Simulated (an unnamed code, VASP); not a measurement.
**One calculation of BN, two programs**

```xyz
2
Lattice="0.0000 2.8038 2.3852 1.3288 0.0000 2.3852 1.3288 2.8038 0.0000" Properties=species:S:1:pos:R:3 pbc="T T T"
B     1.3288    2.8038    0.0060
N     1.3288    2.8038    3.1745
```

Change from the starting cell: strain +e along x and -e along y +0.1100, strain +e along z and -e/2 along x and y +0.1000.

Alike in both runs: functional PBE; dispersion D3(BJ); k mesh 12 × 12 × 12; occupations gaussian, width 0.05 eV; no spin polarisation.

The unnamed code relaxed the structure, and its values are those at the end. VASP's run is a single point on that final structure, the one shown.

|  | VASP | unnamed code |
| --- | --- | --- |
| version | VASP 6.6.1 | unnamed code |
| potentials or method | VASP PAW PBE potentials, release 64 (B, N) | scalar-relativistic, plane waves, PAW |
| plane-wave cutoff (eV) | 600 | 520 |
| valence electrons in the cell | 8 | 8 |

The unnamed code gave:

```
gap on the k mesh at the Fermi level (eV) : 1.79
least direct gap on the mesh (eV)         : 4.00
pressure (GPa)                            : -41.8
rms of the force components (eV/Å)        : 0.001
```

Q: What did VASP give for the same quantities?

A: gap on the k mesh at the Fermi level (eV): 1.78; least direct gap on the mesh (eV): 4.01; pressure (GPa): -41.9; rms of the force components (eV/Å): 0.005.

Both programs put the cell under strong tension, so it lies far from rest at this level. The unnamed code's warnings: stress scf threshold loose.

Noted on VASP's run: the cell as given lies far from equilibrium.

How long it took:

|  | unnamed code | VASP |
| --- | --- | --- |
| wall time | 9.9 s | not given |
| run on | 1 thread | 1 core |
| processor | AMD EPYC 9R45 (Zen 5) | Intel Xeon 8259CL |
| launch command | `dft run input.yaml --threads 1 --pin off --max-ram 2048MiB --backend cpu --events-out ev --progress --plain --runs-dir out` | `mpirun -np 1 vasp_std > vasp.out` |

Each time is that of a single run on a host shared with other jobs, which can slow it. The unnamed code's time covers its whole relaxation, of 4 steps. The unnamed code was a development build. These times show the scale of the cost.
